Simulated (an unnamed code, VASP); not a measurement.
Two plane-wave programs on GdO

```
Gd O
1.0
     0.00000    2.70000    2.70000
     2.70000    0.00000    2.70000
     2.70000    2.70000    0.00000
Gd O
1 1
Direct
  0.00000 0.00000 0.00000
  0.75000 0.75000 0.75000
```

Alike in both runs: task single point; functional PBE; k mesh 9 × 9 × 9; occupations fermi-dirac, width 0.05 eV; no spin polarisation.

|  | VASP | unnamed code |
| --- | --- | --- |
| version | VASP 6.6.1 | unnamed code |
| potentials or method | VASP PAW PBE potentials, release 64 (Gd, O) | unnamed-code PAW |
| plane-wave cutoff (eV) | 800 | 420 |
| valence electrons in the cell | 24 | 24 |

The unnamed code gave:

```
gap on the k mesh at the Fermi level (eV) : none
pressure (GPa)                            : -4.5
```

**Question.** What did VASP give for the same quantities?

**Answer.** gap on the k mesh at the Fermi level (eV): none; pressure (GPa): -4.4.

A gap of «none» marks a metal or a gap that the smearing closes. The functional is the same, so the differences come from potentials, cutoffs and numerics.

Spin-orbit coupling is off throughout.

How long it took:

|  | VASP | unnamed code |
| --- | --- | --- |
| wall time | not given | 2.4 s |
| run on | 4 cores (one MPI rank each) | 2 threads |
| processor | Intel Xeon Platinum 8259CL (Skylake/Cascade Lake) | Arm Neoverse V1 |
| launch command | `mpirun -np 4 vasp_std > vasp.out` | `dft run input.yaml --threads 2 --pin off --max-ram 5632MiB --backend cpu --events-out ev --progress --plain --runs-dir out` |

Each run was timed once on a host shared with other jobs, which can slow it. A time includes anything else that the run computed. The unnamed code was a development build.
